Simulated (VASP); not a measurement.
# Te (P3_121) in VASP: a series of runs

The runs below take Te through single point, with r2SCAN.

Everything below comes from runs of VASP 6.6.1. Logs are shortened: lines on timing, memory, paths and dates and some standing lists are left out, and cuts for length are marked.

### Step 1. The cell of the first run

Symmetry: P3_121, No. 152, trigonal system. Conventional cell: a = 4.709 Å, b = 4.709 Å, c = 5.847 Å, α = 90.00°, β = 90.00°, γ = 120.00°. Te (site symmetry 2) has 6 Te at 2.82 to 3.68 Å within 3.7 Å.

### Step 2. Single point, r2SCAN (in-plane strain +0.02, then relaxed in part)

The input, POSCAR:

```
Te
1.0
    4.7090654380      0.0000000000      0.0000000000
   -2.3545327190      4.0781702974      0.0000000000
    0.0000000000      0.0000000000      5.8467840358
Te
3
Direct
    0.2491300441      0.0000000000      0.3333333333
    0.0000000000      0.2491300441      0.6666666667
    0.7508699559      0.7508699559      0.0000000000
```

The input, INCAR.step1:

```
SYSTEM = Te
PREC     = Accurate       ! precision mode
ENCUT    = 550            ! plane-wave cutoff, eV
ISMEAR   = 0              ! smearing method
SIGMA    = 0.01           ! smearing width, eV
LREAL    = .FALSE.        ! projectors in reciprocal space
LASPH    = .TRUE.         ! aspherical terms in the spheres
NELM     = 120            ! most SCF steps
NBANDS   = 16             ! bands
GGA      = PE             ! functional
ALGO     = Normal         ! electronic algorithm
EDIFF    = 1E-5           ! SCF threshold, eV
LWAVE    = .TRUE.         ! write WAVECAR
LCHARG   = .FALSE.        ! write CHGCAR
GGA_COMPAT= .FALSE.
```

The input, INCAR.step2:

```
SYSTEM = Te
PREC     = Accurate       ! precision mode
ENCUT    = 550            ! plane-wave cutoff, eV
EDIFF    = 1E-6           ! SCF threshold, eV
ISMEAR   = 0              ! smearing method
SIGMA    = 0.01           ! smearing width, eV
LREAL    = .FALSE.        ! projectors in reciprocal space
LASPH    = .TRUE.         ! aspherical terms in the spheres
NELM     = 120            ! most SCF steps
ALGO     = Normal         ! electronic algorithm
ISIF     = 2              ! what is computed and relaxed
LWAVE    = .FALSE.        ! write WAVECAR
LCHARG   = .FALSE.        ! write CHGCAR
METAGGA  = R2SCAN         ! meta-GGA
LMIXTAU  = .TRUE.       
NBANDS   = 16             ! bands
ISTART   = 1            
GGA_COMPAT= .FALSE.
```

The input, KPOINTS:

```
regular mesh
0
G
  6 6 4
  0 0 0
```

Potentials or basis: VASP PAW PBE potentials, release 64 (Te).

The run is started by

```bash
cat potpaw_PBE.64/Te/POTCAR > POTCAR
cp INCAR.step1 INCAR
mpirun -np 1 vasp_std > vasp.out
cp INCAR.step2 INCAR
mpirun -np 1 vasp_std > vasp.out
```

OUTCAR:

```text
SYSTEM = Te
   PREC = Accurate
   ENCUT = 550
   EDIFF = 1E-6
   ISMEAR = 0
   LREAL = .FALSE.
   LASPH = .TRUE.
   NELM = 120
   ISIF = 2
   METAGGA = R2SCAN
   ISTART = 1

 ion  position               nearest neighbor table
   1  0.249  0.000  0.333-   3 2.82   2 2.82   3 3.68   3 3.68   2 3.68   2 3.68
   2  0.000  0.249  0.667-   3 2.82   1 2.82   3 3.68   3 3.68   1 3.68   1 3.68
   3  0.751  0.751  0.000-   1 2.82   2 2.82   1 3.68   2 3.68   2 3.68   1 3.68

  LATTYP: Found a hexagonal cell.
 ALAT       =     4.7090654380
 C/A-ratio  =     1.2416017812

  Lattice vectors:

 A1 = (   4.7090654380,   0.0000000000,   0.0000000000)
 A2 = (  -2.3545327190,   4.0781702974,   0.0000000000)
 A3 = (   0.0000000000,   0.0000000000,   5.8467840358)

Analysis of symmetry for initial positions (statically):
=====================================================================
 Subroutine PRICEL returns:
 Original cell was already a primitive cell.

 Routine SETGRP: Setting up the symmetry group for a
 hexagonal supercell.

 Subroutine GETGRP returns: Found  6 space group operations
 (whereof  2 operations were pure point group operations)
 out of a pool of 24 trial point group operations.

The static configuration has the point symmetry C_2 .
 The point group associated with its full space group is D_3 .

Analysis of symmetry for dynamics (positions and initial velocities):
=====================================================================
 Subroutine PRICEL returns:
 Original cell was already a primitive cell.

 Routine SETGRP: Setting up the symmetry group for a
 hexagonal supercell.

 Subroutine GETGRP returns: Found  6 space group operations
 (whereof  2 operations were pure point group operations)
 out of a pool of 24 trial point group operations.

The dynamic configuration has the point symmetry C_2 .
 The point group associated with its full space group is D_3 .

 Subroutine INISYM returns: Found  6 space group operations
 (whereof  2 operations are pure point group operations),
 and found     1 'primitive' translations

----------------------------------------------------------------------------------------

                                     Primitive cell

  volume of cell :     112.2838

  direct lattice vectors                    reciprocal lattice vectors
     4.709065438  0.000000000  0.000000000     0.212356361  0.122604002  0.000000000
    -2.354532719  4.078170297  0.000000000     0.000000000  0.245208004  0.000000000
     0.000000000  0.000000000  5.846784036     0.000000000  0.000000000  0.171034195

  length of vectors
     4.709065438  4.709065438  5.846784036     0.245208004  0.245208004  0.171034195

  position of ions in fractional coordinates (direct lattice)
     0.249130044  0.000000000  0.333333333
     1.000000000  0.249130044  0.666666667
     0.750869956  0.750869956  0.000000000

  ion indices of the primitive-cell ions
   primitive index   ion index
                 1           1
                 2           2
                 3           3

----------------------------------------------------------------------------------------

 KPOINTS: regular mesh

Automatic generation of k-mesh.
 Grid dimensions read from file:
 generate k-points for:    6    6    4

 Generating k-lattice:

  Cartesian coordinates                     Fractional coordinates (reciprocal lattice)
     0.035392727  0.020434000  0.000000000     0.166666667 -0.000000000  0.000000000
     0.000000000  0.040868001  0.000000000     0.000000000  0.166666667  0.000000000
     0.000000000  0.000000000  0.042758549     0.000000000  0.000000000  0.250000000

  Length of vectors
     0.040868001  0.040868001  0.042758549

  Shift w.r.t. Gamma in fractional coordinates (k-lattice)
     0.000000000  0.000000000  0.000000000

 Subroutine IBZKPT returns following result:
 ===========================================

 Found     24 irreducible k-points:

 Following reciprocal coordinates:
            Coordinates               Weight
  0.000000  0.000000  0.000000      1.000000
  0.166667 -0.000000  0.000000      6.000000
  0.333333  0.000000  0.000000      6.000000
  0.500000 -0.000000  0.000000      3.000000
  0.166667  0.166667  0.000000      6.000000
  0.333333  0.166667  0.000000     12.000000
[... 16 lines left out ...]
  0.333333  0.166667  0.500000     12.000000
  0.333333  0.333333  0.500000      2.000000
   k-points           NKPTS =     24   k-points in BZ     NKDIM =     24   number of bands    NBANDS=     16
   number of dos      NEDOS =    301   number of ions     NIONS =      3
   total plane-waves  NPLWV =  62208
   dimension x,y,z NGX =    36 NGY =   36 NGZ =   48
   dimension x,y,z NGXF=    72 NGYF=   72 NGZF=   96
   ions per type =               3
   NGX,Y,Z   is equivalent  to a cutoff of  12.71, 12.71, 13.65 a.u.
   NGXF,Y,Z  is equivalent  to a cutoff of  25.42, 25.42, 27.30 a.u.
 SYSTEM =  Te
   PREC   = accura    normal or accurate (medium, high low for compatibility)
   ISTART =      1    job   : 0-new  1-cont  2-samecut
   ICHARG =      0    charge: 1-file 2-atom 10-const
   ISPIN  =      1    spin polarized calculation?
   LNONCOLLINEAR =      F non collinear calculations
   LSORBIT =      F    spin-orbit coupling
   LASPH  =      T    aspherical Exc in radial PAW
   ENCUT  =  550.0 eV  40.42 Ry    6.36 a.u.   9.00  9.00 11.18*2*pi/ulx,y,z
   NELM   =    120;   NELMIN=  2; NELMDL=  0     # of ELM steps
   EDIFF  = 0.1E-05   stopping-criterion for ELM
   LREAL  =      F    real-space projection
   EDIFFG = 0.1E-04   stopping-criterion for IOM
   NSW    =      0    number of steps for IOM
   IBRION =     -1    ionic relax: 0-MD 1-quasi-New 2-CG
   NFREE  =      0    steps in history (QN), initial steepest desc. (CG)
   ISIF   =      2    stress and relaxation
   ISYM   =      2    0-nonsym 1-usesym 2-fastsym
   POTIM  = 0.5000    time-step for ionic-motion
   TEBEG  =    0.0;   TEEND  =   0.0 temperature during run
   PSTRESS=    0.0 pullay stress
   NELECT =      18.0000    total number of electrons
   NUPDOWN=      -1.0000    fix difference up-down
   EMIN   =  10.00;   EMAX   =-10.00  energy-range for DOS
   EFERMI =   0.00;   METHOD = LEGACY
   ISMEAR =     0;   SIGMA  =   0.01  broadening in eV -4-tet -1-fermi 0-gaus
   EFERMI_NEDOS =   21; number of points for ismear=-14 and -15
   IALGO  =     38    algorithm
   IMIX   =      4    mixing-type and parameters
     AMIX     =   0.40;   BMIX     =  1.00
     AMIX_MAG =   1.60;   BMIX_MAG =  1.00
  volume/ion in A,a.u.               =      37.43       252.58
  Fermi-wavevector in a.u.,A,eV,Ry     =   0.889324  1.680578 10.760806  0.790897
  Thomas-Fermi vector in A             =   2.010869
   LORBIT       =      0    0 simple, 1 ext, 2 COOP (PROOUT), +10 PAW based schemes
   METAGGA = R2SCAN    functional components
   LHFCALC =     F    Hartree Fock is set to
   AEXX    =    0.0000 exact exchange contribution
   IVDW    =     0    specifies the selected vdW correction
   LEPSILON=     F    determine dielectric tensor
   LRPA    =     F    only Hartree local field effects (RPA)
 non-spin polarized calculation
 Gauss-broadening in eV      SIGMA  =   0.01
  energy-cutoff  :      550.00
  volume of cell :      112.28
 maximum number of plane-waves:      3318
   NGX = 17   NGY = 17   NGZ = 23

 number of electron      18.0000000 magnetization

 Free energy of the ion-electron system (eV)
  ---------------------------------------------------
  ext. energy  EPLUGINS =         0.00000000
  ---------------------------------------------------
  free energy    TOTEN  =       -76.24075601 eV

  energy without entropy =      -76.24075601  energy(sigma->0) =      -76.24075601

 E-fermi :   4.6456     XC(G=0):  -8.9885

 val. band max:        4.5568179292   @ k =   0.5000  -0.0000   0.5000
 cond. band min:       5.2621352614   @ k =   0.3333   0.3333   0.5000
 fundamental gap:      0.7053173323
 Fermi energy:         4.6455653022

 k-point     1 :       0.0000    0.0000    0.0000
  band No.  band energies     occupation
      1      -9.1692      2.00000
      2      -5.7649      2.00000
      3      -5.7649      2.00000
      4       1.3729      2.00000
      5       1.5494      2.00000
      6       1.5494      2.00000
[... 8 lines left out ...]
     15      10.6938      0.00000
     16      11.6273      0.00000

 k-point     2 :       0.1667   -0.0000    0.0000
  band No.  band energies     occupation
      1      -9.0319      2.00000
      2      -5.8544      2.00000
      3      -5.7400      2.00000
      4       0.6064      2.00000
      5       1.0837      2.00000
      6       1.4611      2.00000
[... 8 lines left out ...]
     15      11.2222      0.00000
     16      11.6183      0.00000

 k-point     3 :       0.3333    0.0000    0.0000
  band No.  band energies     occupation
      1      -8.6977      2.00000
      2      -6.1385      2.00000
      3      -5.6857      2.00000
      4       0.0375      2.00000
      5       0.5643      2.00000
      6       1.2056      2.00000
[... 8 lines left out ...]
     15      11.9845      0.00000
     16      12.8363      0.00000

 k-point     4 :       0.5000   -0.0000    0.0000
  band No.  band energies     occupation
      1      -8.4797      2.00000
      2      -6.3550      2.00000
      3      -5.6564      2.00000
      4      -0.0275      2.00000
      5       0.3619      2.00000
      6       1.3064      2.00000
[... 8 lines left out ...]
     15      13.3135      0.00000
     16      13.4440      0.00000
[... 324 lines left out ...]
 k-point    22 :       0.1667    0.1667    0.5000
  band No.  band energies     occupation
      1      -7.9782      2.00000
      2      -7.8939      2.00000
      3      -4.5617      2.00000
      4      -0.0159      2.00000
      5       0.8842      2.00000
      6       0.9847      2.00000
[... 8 lines left out ...]
     15      11.5996      0.00000
     16      11.8828      0.00000

 k-point    23 :       0.3333    0.1667    0.5000
  band No.  band energies     occupation
      1      -7.7887      2.00000
      2      -7.6354      2.00000
      3      -5.0622      2.00000
      4      -0.5163      2.00000
      5       0.3880      2.00000
      6       0.5062      2.00000
[... 8 lines left out ...]
     15      11.8556      0.00000
     16      12.5693      0.00000

 k-point    24 :       0.3333    0.3333    0.5000
  band No.  band energies     occupation
      1      -7.6327      2.00000
      2      -7.6327      2.00000
      3      -5.2002      2.00000
      4      -0.4234      2.00000
      5      -0.0090      2.00000
      6      -0.0090      2.00000
[... 8 lines left out ...]
     15      11.7293      0.00000
     16      11.7919      0.00000

------------------------ aborting loop because EDIFF is reached ----------------------------------------

  FORCE on cell =-STRESS in cart. coord.  units (eV):
  Direction    XX          YY          ZZ          XY          YZ          ZX
  --------------------------------------------------------------------------------------
  -------------------------------------------------------------------------------------
  Total       -0.1556496     -0.1556496      0.0502150      0.0000000      0.0000000     -0.0000000
  in kB       -2.2209640     -2.2209640      0.7165171      0.0000000      0.0000000     -0.0000000
  external PRESSURE =      -1.2418036 kB  Pullay stress =       0.0000000 kB

 VOLUME and BASIS-vectors are now :
 -----------------------------------------------------------------------------
  energy-cutoff  :      550.00
  volume of cell :      112.28
      direct lattice vectors                 reciprocal lattice vectors
     4.709065438  0.000000000  0.000000000     0.212356361  0.122604002  0.000000000
    -2.354532719  4.078170297  0.000000000     0.000000000  0.245208004  0.000000000
     0.000000000  0.000000000  5.846784036     0.000000000  0.000000000  0.171034195

 POSITION                                       TOTAL-FORCE (eV/Angst)
 -----------------------------------------------------------------------------------
      1.17317      0.00000      1.94893         0.029357      0.000000      0.000000
     -0.58658      1.01599      3.89786        -0.014679      0.025424     -0.000000
      1.76795      3.06218      0.00000        -0.014679     -0.025424      0.000000
 -----------------------------------------------------------------------------------
    total drift:                               -0.000000     -0.000000      0.000000

  FREE ENERGIE OF THE ION-ELECTRON SYSTEM (eV)
  ---------------------------------------------------
  free  energy   TOTEN  =       -76.2407560088 eV

  energy  without entropy=      -76.2407560088  energy(sigma->0) =      -76.24075601
```

It took 3.1 min on 1 thread of Intel Xeon (Emerald Rapids), shared host; peak memory 0.27 GiB.

What came out:

| Item | Value |
| --- | --- |
| Free energy | -76.2408 eV |
| Pressure | -0.1 GPa |
| Largest force | 0.029 eV/Å |
| Band gap on the k mesh | 0.71 eV (least direct gap 0.74 eV) |

Forces in eV/Å, atoms in the order of the input:
```
Te   0.029  0.000  0.000
Te  -0.015  0.025  0.000
Te  -0.015 -0.025  0.000
```

Stress tensor (GPa, compression positive):
```
-0.22  0.00  0.00
 0.00 -0.22  0.00
 0.00  0.00  0.07
```

Levels at points of the mesh, in eV from the valence-band top:
| k point | band 7 | band 8 | band 9 | band 10 | band 11 | band 12 |
| --- | --- | --- | --- | --- | --- | --- |
| (0.00, 0.00, 0.00) | -1.64 | -1.64 | -0.56 | 1.37 | 1.37 | 1.78 |
| (0.50, 0.00, 0.00) | -2.89 | -1.24 | -0.88 | 1.44 | 1.62 | 3.85 |
| (0.00, 0.00, 0.50) | -1.25 | -1.22 | -1.22 | 0.91 | 0.96 | 0.96 |
| (0.50, 0.00, 0.50) | -2.01 | -1.61 | 0.00 | 1.34 | 2.29 | 2.62 |

Caveat: the cell differs from its parent crystal (in-plane strain +0.02, then relaxed in part); the PAW data sets were made with another functional, which shifts forces and pressure a little; spin-orbit coupling is left out, which moves the levels of the heavy elements.

### Step 3. Single point, r2SCAN (in-plane strain +0.01, then relaxed in part)

The input, POSCAR:

```
Te
1.0
    4.6628981298      0.0000000000      0.0000000000
   -2.3314490649      4.0381882357      0.0000000000
    0.0000000000      0.0000000000      5.8794735672
Te
3
Direct
    0.2512670089      0.0000000000      0.3333333333
    0.0000000000      0.2512670089      0.6666666667
    0.7487329911      0.7487329911      0.0000000000
```

The input, INCAR.step1:

```
PREC     = Accurate       # precision mode
ENCUT    = 550            # plane-wave cutoff, eV
ISMEAR   = 0              # smearing method
SIGMA    = 0.01           # smearing width, eV
LREAL    = F              # projectors in reciprocal space
LASPH    = T              # aspherical terms in the spheres
NELM     = 120            # most SCF steps
NBANDS   = 16             # bands
GGA      = PE             # functional
ALGO     = Normal         # electronic algorithm
EDIFF    = 1E-5           # SCF threshold, eV
LWAVE    = T              # write WAVECAR
LCHARG   = F              # write CHGCAR
GGA_COMPAT= F
```

The input, INCAR.step2:

```
PREC     = Accurate       # precision mode
ENCUT    = 550            # plane-wave cutoff, eV
EDIFF    = 1E-6           # SCF threshold, eV
ISMEAR   = 0              # smearing method
SIGMA    = 0.01           # smearing width, eV
LREAL    = F              # projectors in reciprocal space
LASPH    = T              # aspherical terms in the spheres
NELM     = 120            # most SCF steps
ALGO     = Normal         # electronic algorithm
ISIF     = 2              # what is computed and relaxed
LWAVE    = F              # write WAVECAR
LCHARG   = T              # write CHGCAR
METAGGA  = R2SCAN         # meta-GGA
LMIXTAU  = T            
LELF     = T              # ELF
LVHAR    = T            
NBANDS   = 16             # bands
ISTART   = 1            
GGA_COMPAT= F
```

The input, KPOINTS:

```
regular mesh
0
Gamma
  6 6 4
```

Potentials or basis: VASP PAW PBE potentials, release 64 (Te).

The run is started by

```bash
cat potpaw_PBE.64/Te/POTCAR > POTCAR
cp INCAR.step1 INCAR
mpirun -np 1 vasp_std > vasp.out
cp INCAR.step2 INCAR
mpirun -np 1 vasp_std > vasp.out
```

It took 5.1 min on 1 thread of Intel Xeon 8481C, shared host; peak memory 0.27 GiB.

It converged, with:

| Item | Value |
| --- | --- |
| Free energy | -76.2439 eV |
| Pressure | 0.0 GPa |
| Largest force | 0.029 eV/Å |
| Band gap on the k mesh | 0.64 eV |

Forces in eV/Å, atoms in the order of the input:
```
Te   0.029  0.000  0.000
Te  -0.015  0.025  0.000
Te  -0.015 -0.025  0.000
```

Stress tensor (GPa, compression positive):
```
-0.09  0.00  0.00
 0.00 -0.09  0.00
 0.00  0.00  0.05
```

Levels at points of the mesh, in eV from the valence-band top:
| k point | band 5 | band 6 | band 7 | band 8 | band 9 | band 10 | band 11 | band 12 | band 13 | band 14 |
| --- | --- | --- | --- | --- | --- | --- | --- | --- | --- | --- |
| (0.00, 0.00, 0.00) | -2.96 | -2.96 | -1.62 | -1.62 | -0.56 | 1.34 | 1.34 | 1.82 | 5.52 | 5.52 |
| (0.50, 0.00, 0.00) | -4.23 | -3.28 | -2.98 | -1.21 | -0.86 | 1.40 | 1.58 | 3.89 | 3.90 | 7.37 |
| (0.00, 0.00, 0.50) | -2.72 | -2.72 | -1.27 | -1.17 | -1.17 | 0.88 | 0.97 | 0.97 | 4.89 | 5.94 |
| (0.50, 0.00, 0.50) | -3.74 | -3.59 | -2.05 | -1.67 | -0.02 | 1.29 | 2.25 | 2.67 | 5.24 | 6.27 |

Caveat: the cell differs from its parent crystal (in-plane strain +0.01, then relaxed in part); the PAW data sets were made with another functional, which shifts forces and pressure a little; spin-orbit coupling is left out, which moves the levels of the heavy elements. A k mesh can miss the band edges.
